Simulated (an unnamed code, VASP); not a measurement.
# Two plane-wave programs on MgS

```
Mg S
1.0
     0.00000    2.59097    2.59097
     2.59097    0.00000    2.59097
     2.59097    2.59097    0.00000
Mg S
1 1
Direct
  0.00000 0.00000 0.00000
  0.50000 0.50000 0.50000
```

Alike in both runs: functional PBEsol; k mesh 10 × 10 × 10; occupations gaussian, width 0.02 eV; no spin polarisation.

The unnamed code relaxed the structure, and its values are those at the end. VASP's run is a single point on that final structure, the one shown.

|  | VASP | unnamed code |
| --- | --- | --- |
| version | VASP 6.6.1 | unnamed code |
| potentials or method | VASP PAW PBE potentials, release 64 (Mg, S) | scalar-relativistic, plane waves, PAW |
| plane-wave cutoff (eV) | 600 | 420 |
| valence electrons in the cell | 8 | 16 |

VASP gave:

```
gap on the k mesh at the Fermi level (eV) : 2.73
least direct gap on the mesh (eV)         : 3.69
pressure (GPa)                            : -0.2
```

Question: What did the unnamed code give for the same quantities?

Answer: gap on the k mesh at the Fermi level (eV): 2.73; least direct gap on the mesh (eV): 3.69; pressure (GPa): 0.0.

VASP's potentials were made for PBE, not for PBEsol. The functional is the same, so the differences come from potentials, cutoffs and numerics. VASP's potentials hold 8 valence electrons a cell and the unnamed code's 16, so a difference there can come from the potentials and not from the codes.

Time and hardware:

|  | unnamed code | VASP |
| --- | --- | --- |
| wall time | 3.5 s | not given |
| run on | 4 threads | 1 core |
| processor | AMD EPYC (Zen 3) | Intel Xeon 8259CL |
| launch command | `dft run input.yaml --threads 4 --pin off --max-ram 8192MiB --backend cpu --events-out ev --progress --plain --runs-dir out` | `mpirun -np 1 vasp_std > vasp.out` |

Each time is that of a single run on a host shared with other jobs, which can slow it. The unnamed code's time covers its whole relaxation, of 4 steps. The unnamed code was a development build. These times show the scale of the cost.
